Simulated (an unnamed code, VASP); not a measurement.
## SnTe: VASP beside the unnamed code

```
Sn Te
1.0
     0.00000    3.20500    3.20500
     3.20500    0.00000    3.20500
     3.20500    3.20500    0.00000
Sn Te
1 1
Direct
  0.00540 0.00540 0.00540
  0.50000 0.50000 0.50000
```

Alike in both runs: task single point; functional PBE; k mesh 4 × 4 × 4; occupations fermi-dirac, width 0.05 eV; no spin polarisation.

|  | VASP | unnamed code |
| --- | --- | --- |
| version | VASP 6.6.1 | unnamed-code development build |
| potentials or method | VASP PAW PBE potentials, release 64 (Sn_d, Te) | plane waves, PAW datasets (generated hard set |
| plane-wave cutoff (eV) | 520 | 700 |
| valence electrons in the cell | 20 | 38 |

```tsv
	VASP	unnamed code	unnamed code less VASP
gap on the k mesh at the Fermi level (eV)	0.10	0.10	0.000
least direct gap on the mesh (eV)	0.10	0.10	0.000
rms of the force components (eV/Å)	0.057	0.057	+0.0003
```

Atom by atom the forces differ by 0.000 eV/Å (rms over components). The functional is the same, so the differences come from potentials, cutoffs and numerics. VASP's potentials hold 20 valence electrons a cell and the unnamed code's 38, so a difference there can come from the potentials and not from the codes. The unnamed code's warnings: cutoff auto derived.

The k mesh is coarse, so the values compare programs but aren't converged. Neither program's run includes spin-orbit coupling.

Wall times: unnamed code, 4.2 s on one thread (processor not recorded). Each time covers all that its run computed. The hosts were shared with other jobs, which can slow a run.
